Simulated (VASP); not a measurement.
# CoSi (P2_13) in VASP: single point with r2SCAN

Aim: the single point of CoSi with r2SCAN.

Everything below comes from runs of VASP 6.6.1. Logs are shortened: lines on timing, memory, paths and dates and some standing lists are left out, and cuts for length are marked.

### 1 The cell of the first run

It takes space group P2_13 (No. 198, cubic). Conventional cell: a = 4.383 Å, b = 4.383 Å, c = 4.383 Å, α = 90.00°, β = 90.00°, γ = 90.00°. Co (site symmetry 3) has 7 Si at 2.29 to 2.40 Å and 6 Co at 2.70 Å within 3.0 Å. Si (site symmetry 3) has 7 Co at 2.29 to 2.40 Å and 6 Si at 2.71 Å within 3.0 Å.

### 2 Single point, r2SCAN

The input, POSCAR:

```
CoSi
1.0
    4.3832713068      0.0000000000      0.0000000000
    0.0000000000      4.3832713068      0.0000000000
    0.0000000000      0.0000000000      4.3832713068
Co Si
4 4
Direct
    0.1456108706      0.1456108706      0.1456108706
    0.3543891294      0.8543891294      0.6456108706
    0.6456108706      0.3543891294      0.8543891294
    0.8543891294      0.6456108706      0.3543891294
    0.8435644215      0.8435644215      0.8435644215
    0.6564355785      0.1564355785      0.3435644215
    0.3435644215      0.6564355785      0.1564355785
    0.1564355785      0.3435644215      0.6564355785
```

The input, INCAR.step1:

```
PREC = Accurate ; ENCUT = 520
ISMEAR = 0 ; SIGMA = 0.1
LREAL = False ; LASPH = True
NELM = 100 ; NBANDS = 36
GGA = PE ; ALGO = Normal
EDIFF = 1E-4 ; LWAVE = True
LCHARG = False
```

The input, INCAR.step2:

```
PREC = Accurate ; ENCUT = 520
EDIFF = 1E-6 ; ISMEAR = 0
SIGMA = 0.1 ; LREAL = False
LASPH = True ; NELM = 100
ALGO = Normal ; ISIF = 2
LWAVE = False ; LCHARG = False
METAGGA = R2SCAN ; LMIXTAU = True
NBANDS = 36 ; ISTART = 1
```

The input, KPOINTS:

```
Automatic mesh
0
Gamma
  8 8 8
```

Potentials or basis: VASP PAW PBE potentials, release 64 (Co, Si).

Command:

```
$ cat potpaw_PBE.64/Co/POTCAR potpaw_PBE.64/Si/POTCAR > POTCAR
$ cp INCAR.step1 INCAR
$ mpirun -np 1 vasp_std > vasp.out
$ cp INCAR.step2 INCAR
$ mpirun -np 1 vasp_std > vasp.out
```

OUTCAR:

```text
PREC = Accurate
   ENCUT = 520
   EDIFF = 1E-6
   ISMEAR = 0
   LREAL = False
   LASPH = True
   NELM = 100
   ISIF = 2
   METAGGA = R2SCAN
   ISTART = 1

 ion  position               nearest neighbor table
   1  0.146  0.146  0.146-   5 2.29   6 2.31   7 2.31   8 2.31   6 2.40   7 2.40   8 2.40   2 2.70
                             3 2.70   2 2.70   3 2.70   4 2.70   4 2.70
   2  0.354  0.854  0.646-   6 2.29   5 2.31   8 2.31   7 2.31   8 2.40   5 2.40   7 2.40   1 2.70
                             1 2.70   4 2.70   4 2.70   3 2.70   3 2.70
   3  0.646  0.354  0.854-   7 2.29   5 2.31   8 2.31   6 2.31   8 2.40   5 2.40   6 2.40   4 2.70
                             1 2.70   4 2.70   1 2.70   2 2.70   2 2.70
   4  0.854  0.646  0.354-   8 2.29   7 2.31   6 2.31   5 2.31   6 2.40   7 2.40   5 2.40   3 2.70
                             2 2.70   2 2.70   3 2.70   1 2.70   1 2.70
   5  0.844  0.844  0.844-   1 2.29   2 2.31   3 2.31   4 2.31   2 2.40   3 2.40   4 2.40   6 2.71
                             7 2.71   8 2.71   6 2.71   8 2.71   7 2.71
   6  0.656  0.156  0.344-   2 2.29   1 2.31   4 2.31   3 2.31   4 2.40   1 2.40   3 2.40   8 2.71
                             5 2.71   5 2.71   7 2.71   7 2.71   8 2.71
   7  0.344  0.656  0.156-   3 2.29   1 2.31   4 2.31   2 2.31   4 2.40   1 2.40   2 2.40   8 2.71
                             5 2.71   8 2.71   6 2.71   6 2.71   5 2.71
   8  0.156  0.344  0.656-   4 2.29   3 2.31   2 2.31   1 2.31   2 2.40   3 2.40   1 2.40   7 2.71
                             5 2.71   7 2.71   5 2.71   6 2.71   6 2.71

  LATTYP: Found a simple cubic cell.
 ALAT       =     4.3832713068

  Lattice vectors:

 A1 = (   4.3832713068,   0.0000000000,   0.0000000000)
 A2 = (   0.0000000000,   4.3832713068,   0.0000000000)
 A3 = (   0.0000000000,   0.0000000000,   4.3832713068)

Analysis of symmetry for initial positions (statically):
=====================================================================
 Subroutine PRICEL returns:
 Original cell was already a primitive cell.

 Routine SETGRP: Setting up the symmetry group for a
 simple cubic supercell.

 Subroutine GETGRP returns: Found 12 space group operations
 (whereof  3 operations were pure point group operations)
 out of a pool of 48 trial point group operations.

The static configuration has the point symmetry C_3 .
 The point group associated with its full space group is T   .

Analysis of symmetry for dynamics (positions and initial velocities):
=====================================================================
 Subroutine PRICEL returns:
 Original cell was already a primitive cell.

 Routine SETGRP: Setting up the symmetry group for a
 simple cubic supercell.

 Subroutine GETGRP returns: Found 12 space group operations
 (whereof  3 operations were pure point group operations)
 out of a pool of 48 trial point group operations.

The dynamic configuration has the point symmetry C_3 .
 The point group associated with its full space group is T   .

 Subroutine INISYM returns: Found 12 space group operations
 (whereof  3 operations are pure point group operations),
 and found     1 'primitive' translations

----------------------------------------------------------------------------------------

                                     Primitive cell

  volume of cell :      84.2161

  direct lattice vectors                    reciprocal lattice vectors
     4.383271307  0.000000000  0.000000000     0.228140110  0.000000000  0.000000000
     0.000000000  4.383271307  0.000000000     0.000000000  0.228140110  0.000000000
     0.000000000  0.000000000  4.383271307     0.000000000  0.000000000  0.228140110

  length of vectors
     4.383271307  4.383271307  4.383271307     0.228140110  0.228140110  0.228140110

  position of ions in fractional coordinates (direct lattice)
     0.145610871  0.145610871  0.145610871
     0.354389129  0.854389129  0.645610871
     0.645610871  0.354389129  0.854389129
     0.854389129  0.645610871  0.354389129
     0.843564421  0.843564421  0.843564421
     0.656435579  0.156435579  0.343564421
     0.343564421  0.656435579  0.156435579
     0.156435579  0.343564421  0.656435579

  ion indices of the primitive-cell ions
   primitive index   ion index
                 1           1
                 2           2
                 3           3
                 4           4
                 5           5
                 6           6
                 7           7
                 8           8

----------------------------------------------------------------------------------------

 KPOINTS: Automatic mesh

Automatic generation of k-mesh.
 Grid dimensions read from file:
 generate k-points for:    8    8    8

 Generating k-lattice:

  Cartesian coordinates                     Fractional coordinates (reciprocal lattice)
     0.028517514  0.000000000  0.000000000     0.125000000  0.000000000  0.000000000
     0.000000000  0.028517514  0.000000000     0.000000000  0.125000000  0.000000000
     0.000000000  0.000000000  0.028517514     0.000000000  0.000000000  0.125000000

  Length of vectors
     0.028517514  0.028517514  0.028517514

  Shift w.r.t. Gamma in fractional coordinates (k-lattice)
     0.000000000  0.000000000  0.000000000

 Subroutine IBZKPT returns following result:
 ===========================================

 Found     45 irreducible k-points:

 Following reciprocal coordinates:
            Coordinates               Weight
  0.000000  0.000000  0.000000      1.000000
  0.125000  0.000000  0.000000      6.000000
  0.250000  0.000000  0.000000      6.000000
  0.375000  0.000000  0.000000      6.000000
  0.500000  0.000000  0.000000      3.000000
  0.125000  0.125000  0.000000     12.000000
[... 16 lines left out ...]
  0.250000  0.125000  0.125000     24.000000
  0.375000  0.125000  0.125000     24.000000
 [... further k-points ...]
   k-points           NKPTS =     45   k-points in BZ     NKDIM =     45   number of bands    NBANDS=     36
   number of dos      NEDOS =    301   number of ions     NIONS =      8
   total plane-waves  NPLWV =  46656
   dimension x,y,z NGX =    36 NGY =   36 NGZ =   36
   dimension x,y,z NGXF=    72 NGYF=   72 NGZF=   72
   ions per type =               4   4
   NGX,Y,Z   is equivalent  to a cutoff of  13.65, 13.65, 13.65 a.u.
   NGXF,Y,Z  is equivalent  to a cutoff of  27.31, 27.31, 27.31 a.u.
 SYSTEM =  unknown system
   PREC   = accura    normal or accurate (medium, high low for compatibility)
   ISTART =      1    job   : 0-new  1-cont  2-samecut
   ICHARG =      0    charge: 1-file 2-atom 10-const
   ISPIN  =      1    spin polarized calculation?
   LNONCOLLINEAR =      F non collinear calculations
   LSORBIT =      F    spin-orbit coupling
   LASPH  =      T    aspherical Exc in radial PAW
   ENCUT  =  520.0 eV  38.22 Ry    6.18 a.u.   8.15  8.15  8.15*2*pi/ulx,y,z
   NELM   =    100;   NELMIN=  2; NELMDL=  0     # of ELM steps
   EDIFF  = 0.1E-05   stopping-criterion for ELM
   LREAL  =      F    real-space projection
   EDIFFG = 0.1E-04   stopping-criterion for IOM
   NSW    =      0    number of steps for IOM
   IBRION =     -1    ionic relax: 0-MD 1-quasi-New 2-CG
   NFREE  =      0    steps in history (QN), initial steepest desc. (CG)
   ISIF   =      2    stress and relaxation
   ISYM   =      2    0-nonsym 1-usesym 2-fastsym
   POTIM  = 0.5000    time-step for ionic-motion
   TEBEG  =    0.0;   TEEND  =   0.0 temperature during run
   PSTRESS=    0.0 pullay stress
   NELECT =      52.0000    total number of electrons
   NUPDOWN=      -1.0000    fix difference up-down
   EMIN   =  10.00;   EMAX   =-10.00  energy-range for DOS
   EFERMI =   0.00;   METHOD = LEGACY
   ISMEAR =     0;   SIGMA  =   0.10  broadening in eV -4-tet -1-fermi 0-gaus
   EFERMI_NEDOS =   21; number of points for ismear=-14 and -15
   IALGO  =     38    algorithm
   IMIX   =      4    mixing-type and parameters
     AMIX     =   0.40;   BMIX     =  1.00
     AMIX_MAG =   1.60;   BMIX_MAG =  1.00
  volume/ion in A,a.u.               =      10.53        71.04
  Fermi-wavevector in a.u.,A,eV,Ry     =   1.394048  2.634368 26.441135  1.943369
  Thomas-Fermi vector in A             =   2.517635
   LORBIT       =      0    0 simple, 1 ext, 2 COOP (PROOUT), +10 PAW based schemes
   METAGGA = R2SCAN    functional components
   LHFCALC =     F    Hartree Fock is set to
   AEXX    =    0.0000 exact exchange contribution
   IVDW    =     0    specifies the selected vdW correction
   LEPSILON=     F    determine dielectric tensor
   LRPA    =     F    only Hartree local field effects (RPA)
 non-spin polarized calculation
 Gauss-broadening in eV      SIGMA  =   0.10
  energy-cutoff  :      520.00
  volume of cell :       84.22
 maximum number of plane-waves:      2301
 NGX is ok and might be reduce to    36
   NGX = 17   NGY = 17   NGZ = 17

 number of electron      51.9999986 magnetization

 Free energy of the ion-electron system (eV)
  ---------------------------------------------------
  ext. energy  EPLUGINS =         0.00000000
  ---------------------------------------------------
  free energy    TOTEN  =       -91.96635527 eV

  energy without entropy =      -91.96064134  energy(sigma->0) =      -91.96349830

 E-fermi :  12.5520     XC(G=0): -14.0891

 val. band max:       12.5509489165   @ k =   0.5000   0.5000   0.3750
 cond. band min:      12.6974477450   @ k =   0.3750   0.3750   0.3750
 fundamental gap:      0.1464988285
 Fermi energy:        12.5519620159

 k-point     1 :       0.0000    0.0000    0.0000
  band No.  band energies     occupation
      1      -2.1791      2.00000
      2       3.7641      2.00000
      3       3.7641      2.00000
      4       3.7641      2.00000
      5       6.5485      2.00000
      6       6.5485      2.00000
[... 28 lines left out ...]
     35      16.3686      0.00000
     36      17.7793      0.00000
[... 866 lines left out ...]
      6       6.4213      2.00000
[... 28 lines left out ...]
     35      17.7594      0.00000
     36      18.7276      0.00000

 [... further k-points ...]

------------------------ aborting loop because EDIFF is reached ----------------------------------------

  FORCE on cell =-STRESS in cart. coord.  units (eV):
  Direction    XX          YY          ZZ          XY          YZ          ZX
  --------------------------------------------------------------------------------------
  -------------------------------------------------------------------------------------
  Total        0.0265135      0.0265135      0.0265135      0.0000000      0.0000000      0.0000000
  in kB        0.5044083      0.5044083      0.5044083      0.0000000      0.0000000      0.0000000
  external PRESSURE =       0.5044083 kB  Pullay stress =       0.0000000 kB

 VOLUME and BASIS-vectors are now :
 -----------------------------------------------------------------------------
  energy-cutoff  :      520.00
  volume of cell :       84.22
      direct lattice vectors                 reciprocal lattice vectors
     4.383271307  0.000000000  0.000000000     0.228140110  0.000000000  0.000000000
     0.000000000  4.383271307  0.000000000     0.000000000  0.228140110  0.000000000
     0.000000000  0.000000000  4.383271307     0.000000000  0.000000000  0.228140110

 POSITION                                       TOTAL-FORCE (eV/Angst)
 -----------------------------------------------------------------------------------
      0.63825      0.63825      0.63825         0.005037      0.005037      0.005037
      1.55338      3.74502      2.82989        -0.005037     -0.005037      0.005037
      2.82989      1.55338      3.74502         0.005037     -0.005037     -0.005037
      3.74502      2.82989      1.55338        -0.005037      0.005037     -0.005037
      3.69757      3.69757      3.69757         0.004563      0.004563      0.004563
      2.87734      0.68570      1.50594        -0.004563     -0.004563      0.004563
      1.50594      2.87734      0.68570         0.004563     -0.004563     -0.004563
      0.68570      1.50594      2.87734        -0.004563      0.004563     -0.004563
 -----------------------------------------------------------------------------------
    total drift:                                0.000000      0.000000      0.000000

  FREE ENERGIE OF THE ION-ELECTRON SYSTEM (eV)
  ---------------------------------------------------
  free  energy   TOTEN  =       -91.9663552698 eV

  energy  without entropy=      -91.9606413378  energy(sigma->0) =      -91.96349830
```

It took 6.2 min on 1 thread of Intel Xeon 6975P-C, shared host; peak memory 0.28 GiB.

Results:

```yaml
Free_energy: -91.9664 eV
Pressure: 0.1 GPa
Largest_force: 0.009 eV/Å
Band_gap_on_the_k_mesh: zero (band 26 reaches 12.52 eV, above the bottom of band 27 at 12.32 eV)
```

Forces on the atoms (eV/Å):
```
Co   0.005  0.005  0.005
Co  -0.005 -0.005  0.005
Co   0.005 -0.005 -0.005
Co  -0.005  0.005 -0.005
Si   0.005  0.005  0.005
Si  -0.005 -0.005  0.005
Si   0.005 -0.005 -0.005
Si  -0.005  0.005 -0.005
```

Caveat: the PAW data sets were made with another functional, which shifts forces and pressure a little.
